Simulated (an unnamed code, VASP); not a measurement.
**LaBe2: VASP beside the unnamed code**

The input INCAR:

```
SYSTEM = LaBe2
PREC = Accurate
ENCUT = 600
EDIFF = 1E-7
ISMEAR = 0
SIGMA = 0.2
LREAL = .FALSE.
LASPH = .TRUE.
NELM = 60
ALGO = Fast
ISIF = 3
LWAVE = .FALSE.
LCHARG = .FALSE.
GGA = PE
IBRION = 2
NSW = 36
EDIFFG = -0.08
```

File KPOINTS:

```
regular mesh
0
G
  5 5 5
  0 0 0
```

The input POSCAR:

```
LaBe2
1.0
   -2.0764815700      3.2358359500      3.5533413200
    2.0764815700     -3.2358359500      3.5533413200
    2.0764815700      3.2358359500     -3.5533413200
La Be
2 4
Direct
    0.2772885600      0.0272885600      0.2500000000
    0.7227114400      0.9727114400      0.7500000000
    0.7064399000      0.6660232200      0.0404166800
    0.2935601000      0.3339767800      0.9595833200
    0.1256065400      0.6660232200      0.4595833200
    0.8743934600      0.3339767800      0.5404166800
```

Input for the unnamed code:

```yaml
crystal:
  lattice:
    - [-2.07648157, 3.23583595, 3.55334132]
    - [2.07648157, -3.23583595, 3.55334132]
    - [2.07648157, 3.23583595, -3.55334132]
  atoms:
    - { symbol: La, position: [0.27728856, 0.02728856, 0.25] }
    - { symbol: La, position: [0.72271144, 0.97271144, 0.75] }
    - { symbol: Be, position: [0.7064399, 0.66602322, 0.04041668] }
    - { symbol: Be, position: [0.2935601, 0.33397678, 0.95958332] }
    - { symbol: Be, position: [0.12560654, 0.66602322, 0.45958332] }
    - { symbol: Be, position: [0.87439346, 0.33397678, 0.54041668] }
basis:
  ecutwfc: 420
kpoints:
  mp_grid: { grid: [5, 5, 5] }
hamiltonian:
  xc: pbe
scf:
  occupations: { method: gaussian, width: 0.2 }
  lower_state_search: "off"
output:
  forces: true
  stress: true
  eigenvalues: true
relax:
  adjacent_minimum: "off"
  f_tol: 0.08
  max_steps: 16
  cell: { stress_tol: 0.8 }
```

Change from the starting cell: species swapped into the LuZn2 type (Imma, No. 74).

Alike in both runs: task relaxation of cell and atoms; functional PBE; k mesh 5 × 5 × 5; occupations gaussian, width 0.2 eV; no spin polarisation.

|  | VASP | unnamed code |
| --- | --- | --- |
| version | VASP 6.6.1 | unnamed code |
| potentials or method | VASP PAW PBE potentials, release 64 (La, Be) | scalar-relativistic, plane waves, PAW |
| plane-wave cutoff (eV) | 600 | 420 |
| valence electrons in the cell | 30 | 30 |

The unnamed code gave:

- gap on the k mesh at the Fermi level, each at its own relaxed structure (eV): none
- relaxed volume (Å³/atom): 17.31
- relaxed length of the cell vector where the two differ most in proportion (Å): 5.343

What did VASP give for the same quantities?

gap on the k mesh at the Fermi level, each at its own relaxed structure (eV): none; relaxed volume (Å³/atom): 17.43; relaxed length of the cell vector where the two differ most in proportion (Å): 5.351.

A gap of «none» marks a metal or a gap that the smearing closes.

Neither program's run includes spin-orbit coupling.

Cost of the runs:

|  | VASP | unnamed code |
| --- | --- | --- |
| wall time | not given | 34 s |
| run on | 1 core | 1 thread |
| processor | Intel Xeon 6975P-C (Granite Rapids) | Intel Xeon at 2.7 GHz |
| launch command | `mpirun -np 1 vasp_std > vasp.out` | `dft run input.yaml --threads 1 --pin off --max-ram 2560MiB --backend cpu --events-out ev --progress --plain --runs-dir out` |

Each run was timed once on a shared host, so it is rough. The unnamed code's time covers its whole relaxation, of 7 steps. The unnamed code was a development build. These times show the scale of the cost.
